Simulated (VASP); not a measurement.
# ZrSi14C16 (a cell with a defect) in VASP: a series of runs

Aim: see how the results for ZrSi14C16 (a cell with a defect) move with the level of theory and the settings. Levels: r2SCANh, PBE. Tasks: single point.

Program: VASP 6.6.1. These are calculated values, not measurements. Logs are shortened: lines on timing, memory, paths and dates and some standing lists are left out, and cuts for length are marked.

**1. The cell of the first run**

The cell holds a defect, 31 atoms: a = 6.188 Å, b = 6.188 Å, c = 10.129 Å, α = 90.00°, β = 90.00°, γ = 120.00°.

**2. Single point, r2SCANh**

Contents of POSCAR:

```
ZrSi14C16
1.0
    6.1879230300      0.0000000600      0.0000000000
   -3.0939615600      5.3588985100      0.0000000000
    0.0000000000      0.0000000000     10.1287833600
Si Zr C
14 1 16
Direct
    0.3451467200      0.1639022600      0.9435987000
    0.0004059000     -0.0012624700      0.1944352600
    0.3263982700      0.6507126900      0.9436154200
    0.1569426000      0.8183964800      0.4360760800
   -0.0216649900      0.5141818500      0.6967681900
   -0.0018317100      0.4928951500      0.1855261200
    0.8208678700      0.1638881400      0.9435952300
    0.6582273600      0.3143516000      0.4391554400
    0.4778430800     -0.0464194100      0.6798551900
    0.4919492600     -0.0181898300      0.1928421700
    0.8393735000      0.6766545000      0.9320775900
    0.6635541000      0.8184016100      0.4360719700
    0.5379186700      0.5141909200      0.6967599300
    0.4968076800      0.4928875300      0.1855304600
    0.1679547600      0.3338236300      0.4503239400
    0.4699145400      0.2010274300      0.7701160800
    0.1683297400      0.3345880700      0.2283044800
   -0.0129413300     -0.0279719100      0.4701225200
    0.0039459900      0.0057693500     -0.0037182000
    0.3133887600      0.6247197800      0.7498352900
    0.1602334200      0.8199126500      0.2484958100
   -0.0283839800      0.5035994900      0.5099229100
   -0.0066694200      0.4973099200      0.0004076000
    0.7332213100      0.2010033400      0.7701170900
    0.6605923100      0.3190891400      0.2510095700
    0.4880631500     -0.0259809000      0.4952789000
    0.4917377100     -0.0186440800      0.0104969700
    0.8542264900      0.7063887000      0.7540307900
    0.6617614200      0.8199088300      0.2484900600
    0.5340739500      0.5036039300      0.5099134900
    0.5060756100      0.4973194900      0.0004087600
```

Contents of INCAR.step1:

```
  PREC = Accurate
  ENCUT = 580
  EDIFF = 1E-5
  ISMEAR = -1
  SIGMA = 0.01
  LREAL = Auto
  LASPH = T
  NELM = 120
  ALGO = Normal
  ISIF = 2
  LWAVE = T
  NBANDS = 87
  GGA = PE
  NELECT = 134.0
  GGA_COMPAT = F
```

Contents of INCAR.step2:

```
  PREC = Accurate
  ENCUT = 580
  EDIFF = 1E-6
  ISMEAR = -1
  SIGMA = 0.01
  LREAL = Auto
  LASPH = T
  NELM = 120
  ALGO = Normal
  ISIF = 2
  LWAVE = F
  LCHARG = T
  METAGGA = R2SCAN
  LHFCALC = T
  AEXX = 0.1
  LMIXTAU = T
  PRECFOCK = Fast
  LELF = T
  LVHAR = T
  NBANDS = 87
  ISTART = 1
  NELECT = 134.0
  GGA_COMPAT = F
```

Contents of KPOINTS:

```
regular mesh
0
Gamma
  1 1 1
```

Potentials or basis: VASP PAW PBE potentials, release 64 (Si, Zr_sv, C).

Run with:

```sh
> cat potpaw_PBE.64/Si/POTCAR potpaw_PBE.64/Zr_sv/POTCAR potpaw_PBE.64/C/POTCAR > POTCAR
> cp INCAR.step1 INCAR
> mpirun -np 1 vasp_gam > vasp.out
> cp INCAR.step2 INCAR
> mpirun -np 1 vasp_gam > vasp.out
```

OUTCAR:

```text
PREC = Accurate
   ENCUT = 580
   EDIFF = 1E-6
   ISMEAR = -1
   LREAL = Auto
   LASPH = T
   NELM = 120
   ISIF = 2
   METAGGA = R2SCAN
   LHFCALC = T
   AEXX = 0.1
   PRECFOCK = Fast
   ISTART = 1
   NELECT = 134.0

 ion  position               nearest neighbor table
   1  0.345  0.164  0.944-  31 1.88  16 1.89  27 1.89  19 1.91   7 2.94  14 3.02   3 3.07  11 3.08
                            10 3.08   3 3.12  11 3.12  13 3.13   2 3.14
   2  0.000  0.999  0.194-  17 1.83  29 1.90  21 1.90  19 2.01  12 3.04   4 3.04  14 3.07   6 3.07
                            10 3.10  10 3.10   6 3.12  14 3.12   7 3.14   1 3.14  15 3.15
   3  0.326  0.651  0.944-  23 1.88  31 1.88  27 1.90  20 1.97   6 3.02  14 3.02   7 3.07   1 3.07
                            10 3.09  11 3.10  11 3.10   1 3.12   7 3.12   9 3.13  13 3.13   5 3.13
   4  0.157  0.818  0.436-  18 1.77  22 1.85  26 1.87  21 1.90   9 3.01  15 3.04   2 3.04  10 3.05
                            12 3.05   6 3.08   8 3.09   8 3.10   5 3.11  12 3.13  15 3.16
   5  0.978  0.514  0.697-  28 1.80  22 1.89  20 1.91  24 1.92  13 2.73  11 2.88   9 2.93   4 3.11
                             3 3.13   7 3.13   8 3.13  15 3.19
   6  0.998  0.493  0.186-  17 1.81  21 1.86  23 1.88  25 1.93   3 3.02   7 3.02  10 3.04   2 3.07
                             4 3.08  14 3.09  14 3.10   2 3.12  10 3.15  15 3.21
   7  0.821  0.164  0.944-  23 1.88  24 1.89  27 1.89  19 1.91   1 2.94   6 3.02   3 3.07  11 3.08
                            10 3.08   3 3.12  11 3.12   5 3.13   2 3.14
   8  0.658  0.314  0.439-  22 1.84  30 1.84  25 1.91  26 1.91  10 3.07  12 3.09   4 3.09  15 3.10
                            15 3.10   4 3.10  12 3.10   9 3.11   5 3.13  13 3.13
   9  0.478  0.954  0.680-  24 1.80  16 1.80  26 1.87  20 1.90  13 2.93   5 2.93   4 3.01  12 3.01
                             8 3.11   3 3.13
  10  0.492  0.982  0.193-  27 1.85  29 1.86  21 1.87  25 1.90   6 3.04  14 3.04  12 3.05   4 3.05
                             8 3.07   1 3.08   7 3.08   3 3.09   2 3.10   2 3.10  14 3.15   6 3.15
  11  0.839  0.677  0.932-  28 1.81  19 1.88  31 1.92  23 1.92   5 2.88  13 2.88   7 3.08   1 3.08
                             3 3.10   3 3.10   1 3.12   7 3.12
  12  0.664  0.818  0.436-  18 1.77  30 1.85  26 1.87  29 1.90   9 3.01  15 3.04   2 3.04  10 3.05
                             4 3.05  14 3.08   8 3.09   8 3.10  13 3.11   4 3.13  15 3.16
  13  0.538  0.514  0.697-  28 1.80  30 1.89  20 1.91  16 1.92   5 2.73  11 2.88   9 2.93  12 3.11
                             3 3.13   1 3.13   8 3.13  15 3.19
  14  0.497  0.493  0.186-  17 1.81  29 1.86  31 1.88  25 1.93   3 3.02   1 3.02  10 3.04   2 3.07
                            12 3.08   6 3.09   6 3.10   2 3.12  10 3.15  15 3.21
  15  0.168  0.334  0.450-  18 1.95  30 2.05  22 2.05  17 2.25   4 3.04  12 3.04   8 3.10   8 3.10
                             2 3.15  12 3.16   4 3.16  13 3.19   5 3.19  14 3.21   6 3.21
  16  0.470  0.201  0.770-  24 1.63   9 1.80   1 1.89  13 1.92
  17  0.168  0.335  0.228-   6 1.81  14 1.81   2 1.83  15 2.25
  18  0.987  0.972  0.470-  12 1.77   4 1.77  15 1.95
  19  0.004  0.006  0.996-  11 1.88   7 1.91   1 1.91   2 2.01
  20  0.313  0.625  0.750-   9 1.90   5 1.91  13 1.91   3 1.97
  21  0.160  0.820  0.248-   6 1.86  10 1.87   2 1.90   4 1.90
  22  0.972  0.504  0.510-   8 1.84   4 1.85   5 1.89  15 2.05
  23  0.993  0.497  0.000-   6 1.88   3 1.88   7 1.88  11 1.92
  24  0.733  0.201  0.770-  16 1.63   9 1.80   7 1.89   5 1.92
  25  0.661  0.319  0.251-  10 1.90   8 1.91   6 1.93  14 1.93
  26  0.488  0.974  0.495-   9 1.87  12 1.87   4 1.87   8 1.91
  27  0.492  0.981  0.010-  10 1.85   7 1.89   1 1.89   3 1.90
  28  0.854  0.706  0.754-  13 1.80   5 1.80  11 1.81
  29  0.662  0.820  0.248-  14 1.86  10 1.86   2 1.90  12 1.90
  30  0.534  0.504  0.510-   8 1.84  12 1.85  13 1.89  15 2.05
  31  0.506  0.497  0.000-  14 1.88   3 1.88   1 1.88  11 1.92

  LATTYP: Found a hexagonal cell.
 ALAT       =     6.1879230300
 C/A-ratio  =     1.6368631786

  Lattice vectors:

 A1 = (   6.1879230300,   0.0000000600,   0.0000000000)
 A2 = (  -3.0939615600,   5.3588985100,   0.0000000000)
 A3 = (   0.0000000000,   0.0000000000,  10.1287833600)

Analysis of symmetry for initial positions (statically):
=====================================================================
 Subroutine PRICEL returns:
 Original cell was already a primitive cell.

 Routine SETGRP: Setting up the symmetry group for a
 hexagonal supercell.

 Subroutine GETGRP returns: Found  1 space group operations
 (whereof  1 operations were pure point group operations)
 out of a pool of 24 trial point group operations.

The static configuration has the point symmetry C_1 .

Analysis of symmetry for dynamics (positions and initial velocities):
=====================================================================
 Subroutine PRICEL returns:
 Original cell was already a primitive cell.

 Routine SETGRP: Setting up the symmetry group for a
 hexagonal supercell.

 Subroutine GETGRP returns: Found  1 space group operations
 (whereof  1 operations were pure point group operations)
[... 90 lines left out ...]

 KPOINTS: regular mesh

Automatic generation of k-mesh.
 Grid dimensions read from file:
 generate k-points for:    1    1    1

 Generating k-lattice:

  Cartesian coordinates                     Fractional coordinates (reciprocal lattice)
     0.161605112  0.093302757  0.000000000     1.000000000  0.000000000  0.000000000
    -0.000000002  0.186605511  0.000000000     0.000000000  1.000000000  0.000000000
     0.000000000  0.000000000  0.098728541     0.000000000  0.000000000  1.000000000

  Length of vectors
     0.186605511  0.186605511  0.098728541

  Shift w.r.t. Gamma in fractional coordinates (k-lattice)
     0.000000000  0.000000000  0.000000000

 Subroutine IBZKPT returns following result:
 ===========================================

 Found      1 irreducible k-points:

 Following reciprocal coordinates:
            Coordinates               Weight
  0.000000  0.000000  0.000000      1.000000
   k-points           NKPTS =      1   k-points in BZ     NKDIM =      1   number of bands    NBANDS=     87
   number of dos      NEDOS =    301   number of ions     NIONS =     31
   total plane-waves  NPLWV = 200000
   dimension x,y,z NGX =    50 NGY =   50 NGZ =   80
   dimension x,y,z NGXF=   100 NGYF=  100 NGZF=  160
   ions per type =              14   1  16
   NGX,Y,Z   is equivalent  to a cutoff of  13.43, 13.43, 13.13 a.u.
   NGXF,Y,Z  is equivalent  to a cutoff of  26.87, 26.87, 26.26 a.u.
 SYSTEM =  unknown system
   PREC   = accura    normal or accurate (medium, high low for compatibility)
   ISTART =      1    job   : 0-new  1-cont  2-samecut
   ICHARG =      0    charge: 1-file 2-atom 10-const
   ISPIN  =      1    spin polarized calculation?
   LNONCOLLINEAR =      F non collinear calculations
   LSORBIT =      F    spin-orbit coupling
   LASPH  =      T    aspherical Exc in radial PAW
   ENCUT  =  580.0 eV  42.63 Ry    6.53 a.u.  12.15 12.15 19.89*2*pi/ulx,y,z
   NELM   =    120;   NELMIN=  2; NELMDL=  0     # of ELM steps
   EDIFF  = 0.1E-05   stopping-criterion for ELM
   LREAL  =      T    real-space projection
   EDIFFG = 0.1E-04   stopping-criterion for IOM
   NSW    =      0    number of steps for IOM
   IBRION =     -1    ionic relax: 0-MD 1-quasi-New 2-CG
   NFREE  =      0    steps in history (QN), initial steepest desc. (CG)
   ISIF   =      2    stress and relaxation
   ISYM   =      3    0-nonsym 1-usesym 2-fastsym
   POTIM  = 0.5000    time-step for ionic-motion
   TEBEG  =    0.0;   TEEND  =   0.0 temperature during run
   PSTRESS=    0.0 pullay stress
   NELECT =     134.0000    total number of electrons
   NUPDOWN=      -1.0000    fix difference up-down
   EMIN   =  10.00;   EMAX   =-10.00  energy-range for DOS
   EFERMI =   0.00;   METHOD = LEGACY
   ISMEAR =    -1;   SIGMA  =   0.01  broadening in eV -4-tet -1-fermi 0-gaus
   EFERMI_NEDOS =   21; number of points for ismear=-14 and -15
   IALGO  =     38    algorithm
   IMIX   =      1    mixing-type and parameters
     AMIX     =   0.40;   BMIX     =  1.00
     AMIX_MAG =   1.60;   BMIX_MAG =  1.00
  volume/ion in A,a.u.               =      10.83        73.12
  Fermi-wavevector in a.u.,A,eV,Ry     =   1.205176  2.277453 19.761775  1.452450
  Thomas-Fermi vector in A             =   2.340880
   LORBIT       =      0    0 simple, 1 ext, 2 COOP (PROOUT), +10 PAW based schemes
   METAGGA = R2SCAN    functional components
   LHFCALC =     T    Hartree Fock is set to
   PRECFOCK=fast      Normal, Fast or Accurate (Low or Medium for compatibility)
   ENCUT4O =  -1.0   cutoff for four orbital integrals eV
   NKREDX  =     1    reduce k-point grid by
   NKREDY  =     1    reduce k-point grid by
   NKREDZ  =     1    reduce k-point grid by
   AEXX    =    0.1000 exact exchange contribution
   HFSCREEN=    0.0000 screening length (either q_TF or 0.3 A-1)
   HFSCREENC=   0.0000 screening length for correlation (either q_TF or 0.3 A-1)
   ENCUTFOCK=  -1.0 apply spherical cutoff to Coloumb kernel
   IVDW    =     0    specifies the selected vdW correction
   LEPSILON=     F    determine dielectric tensor
   LRPA    =     F    only Hartree local field effects (RPA)
 non-spin polarized calculation
  energy-cutoff  :      580.00
  volume of cell :      335.88
 maximum number of plane-waves:      5318
 NGX is ok and might be reduce to    50
  NGX = 28; NGY = 28; NGZ = 42

 number of electron     134.0000001 magnetization

 Free energy of the ion-electron system (eV)
  ---------------------------------------------------
  ext. energy  EPLUGINS =         0.00000000
  ---------------------------------------------------
  free energy    TOTEN  =      -290.14083189 eV

  energy without entropy =     -290.14083189  energy(sigma->0) =     -290.14083189

 E-fermi :   8.6622     XC(G=0): -10.7064

 val. band max:        8.3883678896   @ k =   0.0000   0.0000   0.0000
 cond. band min:      10.1081051839   @ k =   0.0000   0.0000   0.0000
 fundamental gap:      1.7197372943
 Fermi energy:         8.6621603552

 k-point     1 :       0.0000    0.0000    0.0000
  band No.  band energies     occupation
      1     -41.7384      2.00000
      2     -19.1039      2.00000
      3     -19.0977      2.00000
      4     -19.0043      2.00000
      5      -9.6533      2.00000
      6      -8.6132      2.00000
[... 71 lines left out ...]
     78      12.9696      0.00000
     79      12.9899      0.00000
 [bands above 79 left out]

------------------------ aborting loop because EDIFF is reached ----------------------------------------

  FORCE on cell =-STRESS in cart. coord.  units (eV):
  Direction    XX          YY          ZZ          XY          YZ          ZX
  --------------------------------------------------------------------------------------
  -------------------------------------------------------------------------------------
  Total       37.9356382     42.3773241     19.4817400      0.0061581      6.5454629     -0.0006575
  in kB      180.9590289    202.1465772     92.9309991      0.0293752     31.2228992     -0.0031364
  external PRESSURE =     158.6788684 kB  Pullay stress =       0.0000000 kB

 VOLUME and BASIS-vectors are now :
 -----------------------------------------------------------------------------
  energy-cutoff  :      580.00
  volume of cell :      335.88
      direct lattice vectors                 reciprocal lattice vectors
     6.187923030  0.000000060  0.000000000     0.161605112  0.093302757  0.000000000
    -3.093961560  5.358898510  0.000000000    -0.000000002  0.186605511  0.000000000
     0.000000000  0.000000000 10.128783360     0.000000000  0.000000000  0.098728541

 POSITION                                       TOTAL-FORCE (eV/Angst)
 -----------------------------------------------------------------------------------
      1.62863      0.87834      9.55751         0.063790      0.000870     -0.048253
     -3.08754      5.35213      1.96939        -0.002299      0.056071     -0.037422
      0.00645      3.48710      9.55768        -0.000417      0.006074      0.018967
     -1.56094      4.38570      4.41692        -0.285343      0.020269      0.071972
      4.46300      2.75545      7.05741        -0.180830      0.031685      0.006963
      4.65159      2.64138      1.87915         0.061278     -0.002243     -0.038080
[... 23 lines left out ...]
      1.74668      2.69876      5.16480        -0.021710     -0.004434     -0.065509
      1.59287      2.66508      0.00414        -0.014533      0.026754      0.035180
 -----------------------------------------------------------------------------------
    total drift:                                0.000403      0.002547     -0.014643

  FREE ENERGIE OF THE ION-ELECTRON SYSTEM (eV)
  ---------------------------------------------------
  free  energy   TOTEN  =      -290.1408318875 eV

  energy  without entropy=     -290.1408318875  energy(sigma->0) =     -290.14083189
```

Run time: 8.9 min. Hardware: 1 thread of Intel Xeon (Emerald Rapids), shared host; peak memory 0.57 GiB.

What came out:

```
Free energy   : -290.1408 eV
Largest force : 0.425 eV/Å
```

Forces on the atoms (eV/Å):
```
Si   0.064  0.001 -0.048
Si  -0.002  0.056 -0.037
Si   0.000  0.006  0.019
Si  -0.285  0.020  0.072
Si  -0.181  0.032  0.007
Si   0.061 -0.002 -0.038
Si  -0.065  0.002 -0.047
Si  -0.001  0.228  0.190
Si  -0.002  0.313  0.202
Si   0.002 -0.016 -0.069
Si  -0.001  0.066 -0.138
Si   0.284  0.019  0.072
Si   0.181  0.031  0.007
Si  -0.059 -0.003 -0.037
Zr   0.006 -0.160  0.163
C   -0.107 -0.080 -0.047
C    0.001 -0.028 -0.093
C    0.001 -0.022 -0.120
C   -0.001 -0.025 -0.006
C    0.001  0.089 -0.031
C    0.077 -0.026 -0.049
C    0.022 -0.004 -0.065
C    0.014  0.027  0.034
C    0.106 -0.077 -0.048
C   -0.001 -0.032 -0.024
C    0.000 -0.031  0.001
C   -0.001  0.003  0.028
C    0.000 -0.384  0.182
C   -0.078 -0.026 -0.047
C   -0.022 -0.004 -0.066
C   -0.015  0.027  0.035
```

Levels at points of the mesh, in eV from the Fermi level:
| k point | band 63 | band 64 | band 65 | band 66 | band 67 | band 68 | band 69 | band 70 | band 71 | band 72 |
| --- | --- | --- | --- | --- | --- | --- | --- | --- | --- | --- |
| (0.00, 0.00, 0.00) | -1.86 | -1.82 | -1.72 | -1.49 | -0.27 | 1.45 | 1.68 | 2.10 | 2.12 | 2.26 |

Caveat: the k points lie up to 1.17 Å⁻¹ apart, too coarse for converged energies, forces and pressures; the cell carries a net charge on a neutralising background, which shifts energy and pressure; the cell is charged against a uniform background, so pressure and absolute levels hang on convention; the PAW data sets were made with another functional, which shifts forces and pressure a little.

**3. Single point, PBE**

Contents of INCAR:

```
SYSTEM = ZrSi14C16
PREC = Accurate
ENCUT = 520
EDIFF = 1E-6
ISMEAR = -1
SIGMA = 0.01
LREAL = Auto
LASPH = .TRUE.
NELM = 120
ALGO = Normal
ISIF = 2
LWAVE = .FALSE.
LCHARG = .TRUE.
GGA = PE
LELF = .TRUE.
LVHAR = .TRUE.
NBANDS = 87
NELECT = 134.0
GGA_COMPAT = .FALSE.
```

Contents of KPOINTS:

```
regular mesh
0
G
  1 1 1
  0 0 0
```

Contents of POSCAR:

```
ZrSi14C16
1.0
    6.1879230300      0.0000000600      0.0000000000
   -3.0939615600      5.3588985100      0.0000000000
    0.0000000000      0.0000000000     10.1287833600
Si Zr C
14 1 16
Direct
    0.3489502701      0.1768232739      0.9389342887
    0.0037333367      0.0054029760      0.1914384908
    0.3299567874      0.6575382933      0.9408089463
    0.1461865855      0.8292427974      0.4327992656
   -0.0160360305      0.5146958831      0.6906153238
    0.0013429969      0.4920188347      0.1873377021
    0.8304871667      0.1771423639      0.9390928468
    0.6453639719      0.2883053221      0.4270505989
    0.4902160887     -0.0225712484      0.6785764643
    0.4922541951     -0.0177700752      0.1896810240
    0.8415781353      0.6810587927      0.9383160506
    0.6844791347      0.8287708660      0.4327741886
    0.5323292503      0.5140304417      0.6905330829
    0.4928096082      0.4917850124      0.1872465757
    0.0290192922      0.0568659768      0.6878167646
    0.4000096317      0.1957476847      0.7529730599
    0.1676538522      0.3331593212      0.2165341998
    0.0085387290      0.0159090528      0.4812348953
    0.0084629756      0.0145707181     -0.0111578060
    0.3192233851      0.6362663847      0.7457507710
    0.1606680290      0.8237075179      0.2466267577
   -0.0912306739      0.5275587885      0.5129580538
   -0.0039346948      0.5076143904     -0.0006103398
    0.7983711676      0.1966874256      0.7532625320
    0.6592366568      0.3159718284      0.2457034484
    0.4781701178     -0.0456056461      0.4920216795
    0.4972761507     -0.0079863483      0.0016737450
    0.8468360752      0.6923135309      0.7597869089
    0.6649285378      0.8233051908      0.2465331631
    0.6204616018      0.5271596313      0.5128758130
    0.5136462908      0.5072327763     -0.0007262471
```

Potentials or basis: VASP PAW PBE potentials, release 64 (Si, Zr_sv, C).

Run with:

```sh
> cat potpaw_PBE.64/Si/POTCAR potpaw_PBE.64/Zr_sv/POTCAR potpaw_PBE.64/C/POTCAR > POTCAR
> mpirun -np 1 vasp_gam > vasp.out
```

Wall time 2.3 min (1 thread of Intel Xeon 8481C, shared host); peak memory 0.41 GiB.

It converged, with:

```yaml
Free_energy: -198.6885 eV
Largest_force: 1.145 eV/Å
```

Forces in eV/Å, atoms in the order of the input:
```
Si  -0.064  0.007 -0.111
Si  -0.001 -0.039  0.024
Si  -0.001  0.033 -0.073
Si  -0.218  0.207  0.015
Si   0.083 -0.154  0.020
Si   0.020  0.007  0.000
Si   0.057  0.007 -0.112
Si  -0.002 -0.279 -0.208
Si  -0.027  0.406  0.212
Si  -0.001 -0.074 -0.117
Si   0.002 -0.068  0.145
Si   0.221  0.212  0.010
Si  -0.083 -0.146  0.022
Si  -0.019  0.005  0.003
Zr   0.037 -0.621  0.584
C   -0.954 -0.156 -0.136
C   -0.004 -0.010  0.060
C    0.004  0.682 -0.182
C    0.001 -0.027  0.000
C    0.001  0.284 -0.257
C    0.018 -0.013  0.003
C   -1.084  0.346  0.045
C    0.014  0.000  0.033
C    0.936 -0.177 -0.139
C   -0.002 -0.065 -0.113
C    0.003 -0.211  0.146
C   -0.002  0.019 -0.149
C    0.002 -0.519  0.186
C   -0.015 -0.011  0.006
C    1.088  0.355  0.045
C   -0.009  0.000  0.039
```

Levels at points of the mesh, in eV from the Fermi level:
```
           k point  band 63  band 64  band 65  band 66  band 67  band 68  band 69  band 70  band 71  band 72
(0.00, 0.00, 0.00)    -1.94    -1.85    -1.39    -1.07    -0.36     0.36     0.54     0.64     0.77     1.13
```

Caveat: the k points lie up to 1.17 Å⁻¹ apart, too coarse for converged energies, forces and pressures; the cell carries a net charge on a neutralising background, which shifts energy and pressure; the cell is charged against a uniform background, so pressure and absolute levels hang on convention.
